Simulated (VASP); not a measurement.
# C3N4 (R3m) in VASP: further runs

The runs below take C3N4 through relaxation of shape and atoms at fixed volume, with PBEsol.

Everything below comes from runs of VASP 6.6.1. Logs are shortened: lines on timing, memory, paths and dates and some standing lists are left out, and cuts for length are marked.

### 1 The cell of the first run

The structure is trigonal, space group R3m (No. 160). The conventional cell has a = 4.704 Å, b = 4.704 Å, c = 9.802 Å, α = 90.00°, β = 90.00°, γ = 120.00°. C (site symmetry m) has 3 N at 1.31 to 1.44 Å within 1.8 Å. N (site symmetry m) has 2 C at 1.31 Å within 1.8 Å. Within 1.9 Å of N (site symmetry 3m) lie 3 C at 1.44 Å.

### 2 Relaxation of shape and atoms at fixed volume, PBEsol (8.94 Å³/atom)

Input file INCAR:

```
SYSTEM = C3N4
PREC     = Accurate       ! precision mode
ENCUT    = 600            ! plane-wave cutoff, eV
EDIFF    = 1E-6           ! SCF threshold, eV
ISMEAR   = 0              ! smearing method
SIGMA    = 0.02           ! smearing width, eV
LREAL    = .False.        ! projectors in reciprocal space
LASPH    = .True.         ! aspherical terms in the spheres
NELM     = 80             ! most SCF steps
ALGO     = Normal         ! electronic algorithm
ISIF     = 4              ! what is computed and relaxed
LWAVE    = .False.        ! write WAVECAR
LCHARG   = .False.        ! write CHGCAR
GGA      = PS             ! functional
IBRION   = 2              ! ionic algorithm
NSW      = 50             ! ionic steps
EDIFFG   = -0.01          ! ionic threshold
```

Input file KPOINTS:

```
Automatic mesh
0
Gamma
  6 6 6
  0 0 0
```

Input file POSCAR:

```
C3N4
1.0
    2.3519432660      1.3578950777      3.2671899278
   -2.3519432660      1.3578950777      3.2671899278
    0.0000000000     -2.7157901554      3.2671899278
C N
3 4
Direct
    0.4903464954      0.4903464954      0.0187952129
    0.4903464954      0.0187952129      0.4903464954
    0.0187952129      0.4903464954      0.4903464954
    0.6605790857      0.1696634491      0.1696634491
    0.1696634491      0.1696634491      0.6605790857
    0.6656048123      0.6656048123      0.6656048123
    0.1696634491      0.6605790857      0.1696634491
```

Potentials or basis: VASP PAW PBE potentials, release 64 (C, N).

Run with:

```console
> cat potpaw_PBE.64/C/POTCAR potpaw_PBE.64/N/POTCAR > POTCAR
> mpirun -np 1 vasp_std > vasp.out
```

OUTCAR:

```text
SYSTEM = C3N4
   PREC = Accurate
   ENCUT = 600
   EDIFF = 1E-6
   ISMEAR = 0
   LREAL = .False.
   LASPH = .True.
   NELM = 80
   ISIF = 4
   GGA = PS
   IBRION = 2
   NSW = 50
   EDIFFG = -0.01

 ion  position               nearest neighbor table
   1  0.490  0.490  0.019-   4 1.31   7 1.31   6 1.44
   2  0.490  0.019  0.490-   4 1.31   5 1.31   6 1.44
   3  0.019  0.490  0.490-   7 1.31   5 1.31   6 1.44
   4  0.661  0.170  0.170-   2 1.31   1 1.31
   5  0.170  0.170  0.661-   2 1.31   3 1.31
   6  0.666  0.666  0.666-   1 1.44   2 1.44   3 1.44
   7  0.170  0.661  0.170-   3 1.31   1 1.31

  LATTYP: Found a trigonal (rhomboedric) cell.
 ALAT       =     4.2485345936
 COS(alpha) =     0.3870777872

  Lattice vectors:

 A1 = (   2.3519432660,   1.3578950777,   3.2671899278)
 A2 = (  -2.3519432660,   1.3578950777,   3.2671899278)
 A3 = (   0.0000000000,  -2.7157901554,   3.2671899278)

Analysis of symmetry for initial positions (statically):
=====================================================================
 Subroutine PRICEL returns:
 Original cell was already a primitive cell.

 Routine SETGRP: Setting up the symmetry group for a
 trigonal (rhombohedral) supercell.

 Subroutine GETGRP returns: Found  6 space group operations
 (whereof  6 operations were pure point group operations)
 out of a pool of 12 trial point group operations.

The static configuration has the point symmetry C_3v.

Analysis of symmetry for dynamics (positions and initial velocities):
=====================================================================
 Subroutine PRICEL returns:
 Original cell was already a primitive cell.

 Routine SETGRP: Setting up the symmetry group for a
 trigonal (rhombohedral) supercell.

 Subroutine GETGRP returns: Found  6 space group operations
 (whereof  6 operations were pure point group operations)
 out of a pool of 12 trial point group operations.

The dynamic configuration has the point symmetry C_3v.

 Subroutine INISYM returns: Found  6 space group operations
 (whereof  6 operations are pure point group operations),
 and found     1 'primitive' translations

----------------------------------------------------------------------------------------

                                     Primitive cell

  volume of cell :      62.6064

  direct lattice vectors                    reciprocal lattice vectors
     2.351943266  1.357895078  3.267189928     0.212590162  0.122738987  0.102024474
    -2.351943266  1.357895078  3.267189928    -0.212590162  0.122738987  0.102024474
     0.000000000 -2.715790155  3.267189928     0.000000000 -0.245477975  0.102024474

  length of vectors
     4.248534594  4.248534594  4.248534594     0.265835342  0.265835342  0.265835342

  position of ions in fractional coordinates (direct lattice)
     0.490346495  0.490346495  0.018795213
     0.490346495  0.018795213  0.490346495
     0.018795213  0.490346495  0.490346495
     0.660579086  0.169663449  0.169663449
     0.169663449  0.169663449  0.660579086
     0.665604812  0.665604812  0.665604812
     0.169663449  0.660579086  0.169663449

  ion indices of the primitive-cell ions
   primitive index   ion index
                 1           1
                 2           2
                 3           3
                 4           4
                 5           5
                 6           6
                 7           7

----------------------------------------------------------------------------------------

 KPOINTS: Automatic mesh

Automatic generation of k-mesh.
 Grid dimensions read from file:
 generate k-points for:    6    6    6

 Generating k-lattice:

  Cartesian coordinates                     Fractional coordinates (reciprocal lattice)
     0.035431694  0.020456498  0.017004079     0.166666667  0.000000000  0.000000000
    -0.035431694  0.020456498  0.017004079     0.000000000  0.166666667  0.000000000
     0.000000000 -0.040912996  0.017004079     0.000000000  0.000000000  0.166666667

  Length of vectors
     0.044305890  0.044305890  0.044305890

  Shift w.r.t. Gamma in fractional coordinates (k-lattice)
     0.000000000  0.000000000  0.000000000

 Subroutine IBZKPT returns following result:
 ===========================================

 Found     32 irreducible k-points:

 Following reciprocal coordinates:
            Coordinates               Weight
  0.000000  0.000000  0.000000      1.000000
  0.166667  0.000000  0.000000      6.000000
  0.333333  0.000000 -0.000000      6.000000
  0.500000  0.000000  0.000000      3.000000
  0.166667  0.166667  0.000000      6.000000
  0.333333  0.166667 -0.000000     12.000000
[... 16 lines left out ...]
  0.500000  0.500000  0.166667      6.000000
 -0.333333  0.500000  0.166667     12.000000
 [... further k-points ...]
   k-points           NKPTS =     32   k-points in BZ     NKDIM =     32   number of bands    NBANDS=     20
   number of dos      NEDOS =    301   number of ions     NIONS =      7
   total plane-waves  NPLWV =  46656
   dimension x,y,z NGX =    36 NGY =   36 NGZ =   36
   dimension x,y,z NGXF=    72 NGYF=   72 NGZF=   72
   ions per type =               3   4
   NGX,Y,Z   is equivalent  to a cutoff of  14.09, 14.09, 14.09 a.u.
   NGXF,Y,Z  is equivalent  to a cutoff of  28.17, 28.17, 28.17 a.u.
 SYSTEM =  C3N4
   PREC   = accura    normal or accurate (medium, high low for compatibility)
   ISTART =      0    job   : 0-new  1-cont  2-samecut
   ICHARG =      2    charge: 1-file 2-atom 10-const
   ISPIN  =      1    spin polarized calculation?
   LNONCOLLINEAR =      F non collinear calculations
   LSORBIT =      F    spin-orbit coupling
   LASPH  =      T    aspherical Exc in radial PAW
   ENCUT  =  600.0 eV  44.10 Ry    6.64 a.u.   8.49  8.49  8.49*2*pi/ulx,y,z
   NELM   =     80;   NELMIN=  2; NELMDL= -5     # of ELM steps
   EDIFF  = 0.1E-05   stopping-criterion for ELM
   LREAL  =      F    real-space projection
   EDIFFG = -.1E-01   stopping-criterion for IOM
   NSW    =     50    number of steps for IOM
   IBRION =      2    ionic relax: 0-MD 1-quasi-New 2-CG
   NFREE  =      1    steps in history (QN), initial steepest desc. (CG)
   ISIF   =      4    stress and relaxation
   ISYM   =      2    0-nonsym 1-usesym 2-fastsym
   POTIM  = 0.5000    time-step for ionic-motion
   TEBEG  =    0.0;   TEEND  =   0.0 temperature during run
   PSTRESS=    0.0 pullay stress
   NELECT =      32.0000    total number of electrons
   NUPDOWN=      -1.0000    fix difference up-down
   EMIN   =  10.00;   EMAX   =-10.00  energy-range for DOS
   EFERMI =   0.00;   METHOD = LEGACY
   ISMEAR =     0;   SIGMA  =   0.02  broadening in eV -4-tet -1-fermi 0-gaus
   EFERMI_NEDOS =   21; number of points for ismear=-14 and -15
   IALGO  =     38    algorithm
   IMIX   =      4    mixing-type and parameters
     AMIX     =   0.40;   BMIX     =  1.00
     AMIX_MAG =   1.60;   BMIX_MAG =  1.00
  volume/ion in A,a.u.               =       8.94        60.36
  Fermi-wavevector in a.u.,A,eV,Ry     =   1.308937  2.473531 23.311064  1.713315
  Thomas-Fermi vector in A             =   2.439569
   LORBIT       =      0    0 simple, 1 ext, 2 COOP (PROOUT), +10 PAW based schemes
   GGA     = PS    functional components
   LHFCALC =     F    Hartree Fock is set to
   AEXX    =    0.0000 exact exchange contribution
   IVDW    =     0    specifies the selected vdW correction
   LEPSILON=     F    determine dielectric tensor
   LRPA    =     F    only Hartree local field effects (RPA)
 conjugate gradient relaxation of ions
 non-spin polarized calculation
 Gauss-broadening in eV      SIGMA  =   0.02
  energy-cutoff  :      600.00
  volume of cell :       62.61
 maximum number of plane-waves:      2119
 NGX is ok and might be reduce to    36

--------------------------------------- Ionic step        1  -------------------------------------------

 number of electron      32.0000000 magnetization

 Free energy of the ion-electron system (eV)
  ---------------------------------------------------
  ext. energy  EPLUGINS =         0.00000000
  ---------------------------------------------------
  free energy    TOTEN  =       -61.51966697 eV

  energy without entropy =      -61.51966697  energy(sigma->0) =      -61.51966697

------------------------ aborting loop because EDIFF is reached ----------------------------------------

  FORCE on cell =-STRESS in cart. coord.  units (eV):
  Direction    XX          YY          ZZ          XY          YZ          ZX
  --------------------------------------------------------------------------------------
  -------------------------------------------------------------------------------------
  Total        5.5442617      5.5442617      0.0235302      0.0000000      0.0000000     -0.0000000
  in kB      141.8847153    141.8847153      0.6021667      0.0000000      0.0000000     -0.0000000
  external PRESSURE =      94.7905324 kB  Pullay stress =       0.0000000 kB
[... 231 lines left out ...]
  energy  without entropy=      -61.5764448441  energy(sigma->0) =      -61.57644484

--------------------------------------- Ionic step        7  -------------------------------------------

 number of electron      31.9999999 magnetization

 Free energy of the ion-electron system (eV)
  ---------------------------------------------------
  ext. energy  EPLUGINS =         0.00000000
  ---------------------------------------------------
  free energy    TOTEN  =       -61.58013029 eV

  energy without entropy =      -61.58013029  energy(sigma->0) =      -61.58013029

 E-fermi :   4.2207     XC(G=0): -10.5204

 val. band max:        4.0452251674   @ k =   0.0000   0.0000   0.0000
 cond. band min:       5.1938033350   @ k =   0.0000   0.0000   0.0000
 fundamental gap:      1.1485781677
 Fermi energy:         4.2206695222

 k-point     1 :       0.0000    0.0000    0.0000
  band No.  band energies     occupation
      1     -18.8031      2.00000
      2     -14.3545      2.00000
      3     -13.9933      2.00000
      4     -13.9933      2.00000
      5     -10.5344      2.00000
      6     -10.5344      2.00000
[... 12 lines left out ...]
     19       8.3877      0.00000
[... 513 lines left out ...]
      4     -13.2499      2.00000
      5      -9.1465      2.00000
      6      -7.6615      2.00000
[... 12 lines left out ...]
     19      10.8392      0.00000
     20      11.2647      0.00000

 [... further k-points ...]
[... 5 lines left out ...]
  --------------------------------------------------------------------------------------
  -------------------------------------------------------------------------------------
  Total        0.2386644      0.2386644      0.2072528      0.0000000      0.0000000      0.0000000
  in kB        6.1077249      6.1077249      5.3038640      0.0000000      0.0000000      0.0000000
  external PRESSURE =       5.8397713 kB  Pullay stress =       0.0000000 kB
[... 22 lines left out ...]
  FREE ENERGIE OF THE ION-ELECTRON SYSTEM (eV)
  ---------------------------------------------------
  free  energy   TOTEN  =       -61.5801302908 eV

  energy  without entropy=      -61.5801302908  energy(sigma->0) =      -61.58013029

 reached required accuracy - stopping structural energy minimisation
```

It took 2.1 min on 1 thread of AMD EPYC 9R45 (Zen 5), shared host; peak memory 0.18 GiB.

Results:

```
Free energy                  : -61.5801 eV
Energy gained by relaxing    : 8.6 meV/atom
Ionic steps                  : 7
Pressure after relaxing      : 0.6 GPa
Largest force after relaxing : 0.006 eV/Å
Band gap on the k mesh       : 1.15 eV
```

Forces on the atoms (eV/Å):
```
C    0.000  0.001  0.000
C    0.001 -0.001  0.000
C   -0.001 -0.001  0.000
N    0.005  0.003  0.001
N    0.000 -0.006  0.001
N    0.000  0.000 -0.002
N   -0.005  0.003  0.001
```

Step by step:
```
step  energy change (eV)  largest force (eV/Å)  pressure (GPa)  volume (Å³)
   1              0.0000                0.6822            9.48        62.61
   2              0.1070                1.9194           -6.81        62.61
   3             -0.0400                0.3916            3.58        62.61
   4             -0.0544                0.3936            0.35        62.61
   5             -0.0557                0.3100            1.06        62.61
   6             -0.0568                0.2809            0.17        62.61
   7             -0.0605                0.0063            0.58        62.61
```

Final structure:
```
C N
1.0
     2.37723    1.37250    3.19805
    -2.37723    1.37250    3.19805
     0.00000   -2.74499    3.19805
C N
3 4
Cartesian
  0.0000 1.2955 3.1964
  1.1220 -0.6478 3.1964
  -1.1220 -0.6478 3.1964
  1.1677 0.6742 3.1979
  0.0000 -1.3483 3.1979
  0.0000 0.0000 6.3854
  -1.1677 0.6742 3.1979
```

Caveat: the PAW data sets were made with another functional, which shifts forces and pressure a little. A k mesh can miss the band edges.

(Continued in part 2 of 2.)
